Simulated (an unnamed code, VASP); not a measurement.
**SiSeS in VASP and in the unnamed code**

```
CELL_PARAMETERS angstrom
3.33467 0.00000 0.00000
-1.66733 2.88791 0.00000
0.00000 0.00000 29.57198
ATOMIC_POSITIONS crystal
Si 0.33333 0.66667 0.30611
S 0.66667 0.33333 0.35441
Se 0.66667 0.33333 0.25250
```

Alike in both runs: task single point; functional LDA; k mesh 12 × 12 × 1; occupations fermi-dirac, width 0.02 eV; no spin polarisation.

```csv
,VASP,unnamed code
version,VASP 6.6.1,unnamed code
potentials or method,"VASP PAW LDA potentials, release 64 (Si, S, Se)","plane waves, PAW"
plane-wave cutoff (eV),520,420
valence electrons in the cell,16,26
```

The unnamed code gave:

| Property | Result |
| --- | --- |
| rms of the force components (eV/Å) | 0.103 |

Problem. Estimate VASP's values.

Solution. rms of the force components (eV/Å): 0.120.

LDA's correlation is that of Perdew and Zunger in VASP and of Perdew and Wang (1992) in the unnamed code. Atom by atom the forces differ by 0.017 eV/Å (rms over components). VASP's potentials hold 16 valence electrons a cell and the unnamed code's 26, so a difference there can come from the potentials and not from the codes.

Time and hardware:

|  | VASP | unnamed code |
| --- | --- | --- |
| wall time | not given | 5.5 s |
| run on | 1 core | 4 threads |
| processor | Intel Xeon 6975P-C (Granite Rapids) | AMD EPYC 7R43 (Zen 3) |
| launch command | `mpirun -np 1 vasp_std > vasp.out` | `dft run input.yaml --threads 4 --pin off --max-ram 5529MiB --backend cpu --events-out ev --progress --plain --runs-dir out` |

Each time is that of a single run on a shared host, so it is rough. A time includes anything else that the run computed. The unnamed code was a development build.
